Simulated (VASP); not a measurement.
# La2O3 (P-3m1) in VASP: single point with r2SCAN

Aim: the single point of La2O3 with r2SCAN.

Program: VASP 6.6.1. These are calculated values, not measurements. Logs are shortened: lines on timing, memory, paths and dates and some standing lists are left out, and cuts for length are marked.

### Step 1. The cell of the first run

The structure is trigonal, space group P-3m1 (No. 164). The conventional cell has a = 3.941 Å, b = 3.941 Å, c = 6.188 Å, α = 90.00°, β = 90.00°, γ = 120.00°. Within 3.1 Å of La (site symmetry 3m) lie 7 O at 2.37 to 2.74 Å. O (site symmetry 3m) has 4 La at 2.37 to 2.46 Å and 6 O at 2.90 to 3.16 Å within 3.2 Å. Within 3.6 Å of O (site symmetry -3m) lie 6 La at 2.74 Å and 6 O at 3.16 Å.

### Step 2. Single point, r2SCAN

POSCAR

```
La2O3
1.0
    3.9405726867     -0.0000000304      0.0000000000
   -1.9702863170      3.4126360669      0.0000000000
    0.0000000000      0.0000000000      6.1878594200
La O
2 3
Direct
    0.6666666667      0.3333333333      0.7526292200
    0.3333333333      0.6666666667      0.2473707800
    0.6666666667      0.3333333333      0.3546877200
    0.3333333333      0.6666666667      0.6453122800
    0.0000000000      0.0000000000      0.0000000000
```

INCAR.step1

```
SYSTEM = La2O3
  PREC = Accurate
  ENCUT = 660
  ISMEAR = -1
  SIGMA = 0.01
  LREAL = .False.
  LASPH = .True.
  NELM = 200
  NBANDS = 28
  GGA = PE
  ALGO = Normal
  EDIFF = 1E-5
  LWAVE = .True.
  LCHARG = .False.
  GGA_COMPAT = .False.
  LMAXMIX = 6
```

INCAR.step2

```
SYSTEM = La2O3
  PREC = Accurate
  ENCUT = 660
  EDIFF = 1E-6
  ISMEAR = -1
  SIGMA = 0.01
  LREAL = .False.
  LASPH = .True.
  NELM = 200
  ALGO = Normal
  ISIF = 2
  LWAVE = .False.
  LCHARG = .False.
  METAGGA = R2SCAN
  LMIXTAU = .True.
  NBANDS = 28
  ISTART = 1
  GGA_COMPAT = .False.
  LMAXMIX = 6
```

KPOINTS

```
Automatic mesh
0
Gamma
  3 3 2
  0 0 0
```

Potentials or basis: VASP PAW PBE potentials, release 64 (La, O).

Launch:

```sh
cat potpaw_PBE.64/La/POTCAR potpaw_PBE.64/O/POTCAR > POTCAR
cp INCAR.step1 INCAR
mpirun -np 1 vasp_std > vasp.out
cp INCAR.step2 INCAR
mpirun -np 1 vasp_std > vasp.out
```

OUTCAR:

```text
SYSTEM = La2O3
   PREC = Accurate
   ENCUT = 660
   EDIFF = 1E-6
   ISMEAR = -1
   LREAL = .False.
   LASPH = .True.
   NELM = 200
   ISIF = 2
   METAGGA = R2SCAN
   ISTART = 1

 ion  position               nearest neighbor table
   1  0.667  0.333  0.753-   4 2.37   4 2.37   4 2.37   3 2.46   5 2.74   5 2.74   5 2.74
   2  0.333  0.667  0.247-   3 2.37   3 2.37   3 2.37   4 2.46   5 2.74   5 2.74   5 2.74
   3  0.667  0.333  0.355-   2 2.37   2 2.37   2 2.37   1 2.46
   4  0.333  0.667  0.645-   1 2.37   1 2.37   1 2.37   2 2.46
   5  0.000  0.000  0.000-   1 2.74   2 2.74   2 2.74   1 2.74   1 2.74   2 2.74

  LATTYP: Found a hexagonal cell.
 ALAT       =     3.9405726867
 C/A-ratio  =     1.5702944501

  Lattice vectors:

 A1 = (   3.9405726867,  -0.0000000304,   0.0000000000)
 A2 = (  -1.9702863170,   3.4126360669,   0.0000000000)
 A3 = (   0.0000000000,   0.0000000000,   6.1878594200)

Analysis of symmetry for initial positions (statically):
=====================================================================
 Subroutine PRICEL returns:
 Original cell was already a primitive cell.

 Routine SETGRP: Setting up the symmetry group for a
 hexagonal supercell.

 Subroutine GETGRP returns: Found 12 space group operations
 (whereof 12 operations were pure point group operations)
 out of a pool of 24 trial point group operations.

The static configuration has the point symmetry D_3d.

Analysis of symmetry for dynamics (positions and initial velocities):
=====================================================================
 Subroutine PRICEL returns:
 Original cell was already a primitive cell.

 Routine SETGRP: Setting up the symmetry group for a
 hexagonal supercell.

 Subroutine GETGRP returns: Found 12 space group operations
 (whereof 12 operations were pure point group operations)
 out of a pool of 24 trial point group operations.

The dynamic configuration has the point symmetry D_3d.

 Subroutine INISYM returns: Found 12 space group operations
 (whereof 12 operations are pure point group operations),
 and found     1 'primitive' translations

----------------------------------------------------------------------------------------

                                     Primitive cell

  volume of cell :      83.2127

  direct lattice vectors                    reciprocal lattice vectors
     3.940572687 -0.000000030  0.000000000     0.253770222  0.146514303  0.000000000
    -1.970286317  3.412636067  0.000000000     0.000000002  0.293028610  0.000000000
     0.000000000  0.000000000  6.187859420     0.000000000  0.000000000  0.161606774

  length of vectors
     3.940572687  3.940572686  6.187859420     0.293028610  0.293028610  0.161606774

  position of ions in fractional coordinates (direct lattice)
     0.666666667  0.333333333  0.752629220
     0.333333333  0.666666667  0.247370780
     0.666666667  0.333333333  0.354687720
     0.333333333  0.666666667  0.645312280
     0.000000000  0.000000000  0.000000000

  ion indices of the primitive-cell ions
   primitive index   ion index
                 1           1
                 2           2
                 3           3
                 4           4
                 5           5

----------------------------------------------------------------------------------------

 KPOINTS: Automatic mesh

Automatic generation of k-mesh.
 Grid dimensions read from file:
 generate k-points for:    3    3    2

 Generating k-lattice:

  Cartesian coordinates                     Fractional coordinates (reciprocal lattice)
     0.084590074  0.048838101  0.000000000     0.333333333  0.000000000  0.000000000
     0.000000001  0.097676203  0.000000000     0.000000000  0.333333333  0.000000000
     0.000000000  0.000000000  0.080803387     0.000000000  0.000000000  0.500000000

  Length of vectors
     0.097676203  0.097676203  0.080803387

  Shift w.r.t. Gamma in fractional coordinates (k-lattice)
     0.000000000  0.000000000  0.000000000

 Subroutine IBZKPT returns following result:
 ===========================================

 Found      6 irreducible k-points:

 Following reciprocal coordinates:
            Coordinates               Weight
  0.000000  0.000000  0.000000      1.000000
  0.333333 -0.000000  0.000000      6.000000
  0.333333  0.333333  0.000000      2.000000
  0.000000  0.000000  0.500000      1.000000
  0.333333 -0.000000  0.500000      6.000000
  0.333333  0.333333  0.500000      2.000000
   k-points           NKPTS =      6   k-points in BZ     NKDIM =      6   number of bands    NBANDS=     28
   number of dos      NEDOS =    301   number of ions     NIONS =      5
   total plane-waves  NPLWV =  69984
   dimension x,y,z NGX =    36 NGY =   36 NGZ =   54
   dimension x,y,z NGXF=    72 NGYF=   72 NGZF=  108
   ions per type =               2   3
   NGX,Y,Z   is equivalent  to a cutoff of  15.19, 15.19, 14.51 a.u.
   NGXF,Y,Z  is equivalent  to a cutoff of  30.38, 30.38, 29.02 a.u.
 SYSTEM =  La2O3
   PREC   = accura    normal or accurate (medium, high low for compatibility)
   ISTART =      1    job   : 0-new  1-cont  2-samecut
   ICHARG =      0    charge: 1-file 2-atom 10-const
   ISPIN  =      1    spin polarized calculation?
   LNONCOLLINEAR =      F non collinear calculations
   LSORBIT =      F    spin-orbit coupling
   LASPH  =      T    aspherical Exc in radial PAW
   ENCUT  =  660.0 eV  48.51 Ry    6.96 a.u.   8.25  8.25 12.96*2*pi/ulx,y,z
   NELM   =    200;   NELMIN=  2; NELMDL=  0     # of ELM steps
   EDIFF  = 0.1E-05   stopping-criterion for ELM
   LREAL  =      F    real-space projection
   EDIFFG = 0.1E-04   stopping-criterion for IOM
   NSW    =      0    number of steps for IOM
   IBRION =     -1    ionic relax: 0-MD 1-quasi-New 2-CG
   NFREE  =      0    steps in history (QN), initial steepest desc. (CG)
   ISIF   =      2    stress and relaxation
   ISYM   =      2    0-nonsym 1-usesym 2-fastsym
   POTIM  = 0.5000    time-step for ionic-motion
   TEBEG  =    0.0;   TEEND  =   0.0 temperature during run
   PSTRESS=    0.0 pullay stress
   NELECT =      40.0000    total number of electrons
   NUPDOWN=      -1.0000    fix difference up-down
   EMIN   =  10.00;   EMAX   =-10.00  energy-range for DOS
   EFERMI =   0.00;   METHOD = LEGACY
   ISMEAR =    -1;   SIGMA  =   0.01  broadening in eV -4-tet -1-fermi 0-gaus
   EFERMI_NEDOS =   21; number of points for ismear=-14 and -15
   IALGO  =     38    algorithm
   IMIX   =      4    mixing-type and parameters
     AMIX     =   0.40;   BMIX     =  1.00
     AMIX_MAG =   1.60;   BMIX_MAG =  1.00
  volume/ion in A,a.u.               =      16.64       112.31
  Fermi-wavevector in a.u.,A,eV,Ry     =   1.282424  2.423430 22.376289  1.644611
  Thomas-Fermi vector in A             =   2.414736
   LORBIT       =      0    0 simple, 1 ext, 2 COOP (PROOUT), +10 PAW based schemes
   METAGGA = R2SCAN    functional components
   LHFCALC =     F    Hartree Fock is set to
   AEXX    =    0.0000 exact exchange contribution
   IVDW    =     0    specifies the selected vdW correction
   LEPSILON=     F    determine dielectric tensor
   LRPA    =     F    only Hartree local field effects (RPA)
 non-spin polarized calculation
  energy-cutoff  :      660.00
  volume of cell :       83.21
 maximum number of plane-waves:      3223
 NGX is ok and might be reduce to    36

 number of electron      40.0000004 magnetization

 Free energy of the ion-electron system (eV)
  ---------------------------------------------------
  ext. energy  EPLUGINS =         0.00000000
  ---------------------------------------------------
  free energy    TOTEN  =       -96.06907164 eV

  energy without entropy =      -96.06907164  energy(sigma->0) =      -96.06907164

 E-fermi :   5.8298     XC(G=0): -11.0077

 val. band max:        5.4802924950   @ k =   0.3333  -0.0000   0.5000
 cond. band min:       9.7860620323   @ k =   0.3333   0.3333   0.0000
 fundamental gap:      4.3057695374
 Fermi energy:         5.8298287065

 k-point     1 :       0.0000    0.0000    0.0000
  band No.  band energies     occupation
      1     -25.2233      2.00000
      2     -24.9928      2.00000
      3     -12.2180      2.00000
      4     -11.1131      2.00000
      5     -10.5902      2.00000
      6      -8.2158      2.00000
[... 20 lines left out ...]
     27      11.5111      0.00000
     28      11.6907      0.00000

 k-point     2 :       0.3333   -0.0000    0.0000
  band No.  band energies     occupation
      1     -25.0742      2.00000
      2     -24.9407      2.00000
      3     -12.4625      2.00000
      4     -12.2012      2.00000
      5     -10.8533      2.00000
      6      -8.4899      2.00000
[... 20 lines left out ...]
     27      11.5774      0.00000
     28      11.5877      0.00000

 k-point     3 :       0.3333    0.3333    0.0000
  band No.  band energies     occupation
      1     -24.9558      2.00000
      2     -24.9558      2.00000
      3     -12.5702      2.00000
      4     -12.5702      2.00000
      5     -11.0190      2.00000
      6      -8.5661      2.00000
[... 20 lines left out ...]
     27      11.4817      0.00000
     28      11.5860      0.00000

 k-point     4 :       0.0000    0.0000    0.5000
  band No.  band energies     occupation
      1     -25.1285      2.00000
      2     -25.0917      2.00000
      3     -12.0578      2.00000
      4     -11.1140      2.00000
      5     -10.8429      2.00000
      6      -8.1485      2.00000
[... 20 lines left out ...]
     27      11.6327      0.00000
     28      11.6343      0.00000

 k-point     5 :       0.3333   -0.0000    0.5000
  band No.  band energies     occupation
      1     -25.0199      2.00000
      2     -24.9958      2.00000
      3     -12.5656      2.00000
      4     -12.2288      2.00000
      5     -10.6365      2.00000
      6      -8.3916      2.00000
[... 20 lines left out ...]
     27      11.5409      0.00000
     28      11.5451      0.00000

 k-point     6 :       0.3333    0.3333    0.5000
  band No.  band energies     occupation
      1     -24.9553      2.00000
      2     -24.9553      2.00000
      3     -12.6307      2.00000
      4     -12.6307      2.00000
      5     -10.9845      2.00000
      6      -8.8027      2.00000
[... 20 lines left out ...]
     27      11.5076      0.00000
     28      11.5472      0.00000

------------------------ aborting loop because EDIFF is reached ----------------------------------------

  FORCE on cell =-STRESS in cart. coord.  units (eV):
  Direction    XX          YY          ZZ          XY          YZ          ZX
  --------------------------------------------------------------------------------------
  -------------------------------------------------------------------------------------
  Total       -1.0257639     -1.0257639     -1.0198588     -0.0000000     -0.0000000      0.0000000
  in kB      -19.7500516    -19.7500516    -19.6363553     -0.0000000     -0.0000000      0.0000000
  external PRESSURE =     -19.7121529 kB  Pullay stress =       0.0000000 kB

 VOLUME and BASIS-vectors are now :
 -----------------------------------------------------------------------------
  energy-cutoff  :      660.00
  volume of cell :       83.21
      direct lattice vectors                 reciprocal lattice vectors
     3.940572687 -0.000000030  0.000000000     0.253770222  0.146514303  0.000000000
    -1.970286317  3.412636067  0.000000000     0.000000002  0.293028610  0.000000000
     0.000000000  0.000000000  6.187859420     0.000000000  0.000000000  0.161606774

 POSITION                                       TOTAL-FORCE (eV/Angst)
 -----------------------------------------------------------------------------------
      1.97029      1.13755      4.65716        -0.000000     -0.000000     -0.021828
      0.00000      2.27509      1.53070         0.000000      0.000000      0.021828
      1.97029      1.13755      2.19476        -0.000000     -0.000000     -0.023530
      0.00000      2.27509      3.99310        -0.000000      0.000000      0.023530
      0.00000      0.00000      0.00000         0.000000      0.000000      0.000000
 -----------------------------------------------------------------------------------
    total drift:                                0.000000      0.000000     -0.000000

  FREE ENERGIE OF THE ION-ELECTRON SYSTEM (eV)
  ---------------------------------------------------
  free  energy   TOTEN  =       -96.0690716384 eV

  energy  without entropy=      -96.0690716384  energy(sigma->0) =      -96.06907164
```

It took 3.8 min on 1 thread of Intel Xeon 8481C, shared host; peak memory 0.29 GiB.

Results:

* Free energy: -96.0691 eV
* Pressure: -2.0 GPa
* Largest force: 0.024 eV/Å
* Band gap on the k mesh: 4.31 eV (least direct gap 4.36 eV)

Forces in eV/Å, atoms in the order of the input:
```
La   0.000  0.000 -0.022
La   0.000  0.000  0.022
O    0.000  0.000 -0.024
O    0.000  0.000  0.024
O    0.000  0.000  0.000
```

Caveat: the k points lie up to 0.61 Å⁻¹ apart; the PAW data sets were made with another functional, which shifts forces and pressure a little; spin-orbit coupling is left out, which moves the levels of the heavy elements.
